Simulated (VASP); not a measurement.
Al:

```xyz
2
Lattice="2.8125 0.0000 0.0000 -1.4062 2.4357 0.0000 0.0000 0.0000 4.8669" Properties=species:S:1:pos:R:3 pbc="T T T"
Al    1.4062    0.8119    3.6501
Al    0.0000    1.6238    1.2167
```

This isn't the form of Al at room conditions, which is fcc.

```yaml
Program: VASP 6.6.1
Task: relaxation of cell and atoms
Functional: LDA
Potentials_or_basis: VASP PAW LDA potentials, release 64 (Al)
Cutoff: 500 eV
k_mesh: 18 × 18 × 10
Occupations: gaussian, width 0.1 eV
Spin: no spin polarisation
```

At the start: pressure -3.0 GPa; volume 16.67 Å³/atom.

**Question.** How do energy, volume and symmetry change on relaxing?

**Answer.** Over 11 steps the energy falls by 8.3 meV/atom and the volume is 15.95 Å³/atom (-4.3 %); space group P6_3/mmc (No. 194, to 0.1 Å) before and after.

The path:
| step | energy change (eV) | largest force (eV/Å) | pressure (GPa) | volume (Å³) |
| --- | --- | --- | --- | --- |
| 1 | 0.0000 | 0.0000 | -2.98 | 33.34 |
| 2 | -0.0148 | 0.0000 | 0.28 | 31.86 |
| 3 | -0.0148 | 0.0000 | 0.19 | 31.90 |
| 4 | -0.0161 | 0.0000 | 0.12 | 31.89 |
| 5 | -0.0165 | 0.0000 | 0.09 | 31.88 |
| 6 | -0.0166 | 0.0000 | 0.09 | 31.87 |
| 7 | -0.0167 | 0.0000 | 0.10 | 31.87 |
| 8 | -0.0167 | 0.0000 | 0.10 | 31.86 |
| 9 | -0.0167 | 0.0000 | 0.10 | 31.86 |
| 10 | -0.0167 | 0.0000 | -0.06 | 31.93 |
| 11 | -0.0167 | 0.0000 | 0.00 | 31.90 |

Final structure:
```xyz
2
Lattice="2.8030 0.0000 0.0000 -1.4015 2.4274 0.0000 0.0000 0.0000 4.6889" Properties=species:S:1:pos:R:3 pbc="T T T"
Al    1.4015    0.8091    3.5167
Al    0.0000    1.6183    1.1722
```

Time and hardware: the LDA cell relaxation behind this (2 atoms in its input) needed 3 min of wall time on one MPI rank of Intel Xeon (Emerald Rapids). The command was `mpirun -np 1 vasp_std > vasp.out`. The host was shared, so the time is rough.
